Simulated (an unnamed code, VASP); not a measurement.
# NbP in VASP and in the unnamed code

```
CELL_PARAMETERS angstrom
3.34705 0.00000 0.00000
0.00000 3.34705 0.00000
0.00000 0.00000 25.48448
ATOMIC_POSITIONS crystal
P 0.00000 0.00000 0.29752
P 0.50000 0.00000 0.40711
P 0.50000 0.50000 0.51892
P 0.00000 0.50000 0.63210
Nb 0.00000 0.50000 0.36793
Nb 0.00000 0.00000 0.48193
Nb 0.50000 0.00000 0.59339
Nb 0.50000 0.50000 0.70110
```

Alike in both runs: functional PBE; k mesh 10 × 10 × 1; occupations gaussian, width 0.1 eV; no spin polarisation.

The unnamed code relaxed the structure, and its values are those at the end. VASP's run is a single point on that final structure, the one shown.

```csv
,VASP,unnamed code
version,VASP 6.6.1,unnamed code
potentials or method,"VASP PAW PBE potentials, release 64 (P, Nb_sv)","scalar-relativistic, plane waves, PAW"
plane-wave cutoff (eV),520,420
valence electrons in the cell,72,72
```

VASP gave:

- gap on the k mesh at the Fermi level (eV): none
- rms of the force components (eV/Å): 0.010
- work function, face that differs most (eV): 3.67

Estimate the unnamed code's values.

gap on the k mesh at the Fermi level (eV): none; rms of the force components (eV/Å): 0.006; work function, face that differs most (eV): 3.66.

A gap of «none» marks a metal or a gap that the smearing closes. The unnamed code's warnings: xc potential rough in thin density.

Run times:

|  | VASP | unnamed code |
| --- | --- | --- |
| wall time | not given | 296 s |
| run on | 1 core | 1 thread |
| processor | Intel Xeon 6975P-C (Granite Rapids) | Intel Xeon at 2.7 GHz |
| launch command | `mpirun -np 1 vasp_std > vasp.out` | `dft run input.yaml --threads 1 --pin off --max-ram 2560MiB --backend cpu --events-out ev --progress --plain --runs-dir out` |

Each time is that of a single run on a host shared with other jobs, which can slow it. The unnamed code's time covers its whole relaxation, of 6 steps. The unnamed code was a development build. These times show the scale of the cost.
